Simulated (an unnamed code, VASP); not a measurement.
# Zn2CdS3 in VASP and in the unnamed code

```
Zn Cd S
1.0
    -1.94121    1.94121    8.23586
     1.94121   -1.94121    8.23586
     1.94121    1.94121   -8.23586
Zn Cd S
2 1 3
Direct
  0.41667 0.91667 0.50000
  0.08333 0.58333 0.50000
  0.75000 0.25000 0.50000
  0.66667 0.66667 0.00000
  0.33333 0.33333 0.00000
  0.00000 0.00000 0.00000
```

Alike in both runs: task relaxation of cell and atoms; functional PBE; k mesh 6 × 6 × 6; occupations gaussian, width 0.1 eV; no spin polarisation.

|  | VASP | unnamed code |
| --- | --- | --- |
| version | VASP 6.6.1 | unnamed code |
| potentials or method | VASP PAW PBE potentials, release 64 (Zn, Cd, S) | scalar-relativistic, plane waves, PAW |
| plane-wave cutoff (eV) | 600 | 420 |
| valence electrons in the cell | 54 | 62 |

|  | VASP | unnamed code | unnamed code less VASP |
| --- | --- | --- | --- |
| gap on the k mesh at the Fermi level, each at its own relaxed structure (eV) | 1.54 | 1.54 | -0.005 |
| relaxed volume (Å³/atom) | 21.99 | 21.98 | -0.005 |
| relaxed length of the cell vector where the two differ most in proportion (Å) | 8.915 | 8.925 | +0.0094 |

VASP's potentials hold 54 valence electrons a cell and the unnamed code's 62, so a difference there can come from the potentials and not from the codes.

How long it took:

|  | VASP | unnamed code |
| --- | --- | --- |
| wall time | not given | 80 s |
| run on | 1 core | 1 thread |
| processor | Intel Xeon Platinum 8559C (Emerald Rapids) | Arm Neoverse V2 |
| launch command | `mpirun -np 1 vasp_std > vasp.out` | `dft run input.yaml --threads 1 --pin off --max-ram 2560MiB --backend cpu --events-out ev --progress --plain --runs-dir out` |

Each time is that of a single run on a host shared with other jobs, which can slow it. The unnamed code's time covers its whole relaxation, of 5 steps. The unnamed code was a development build.
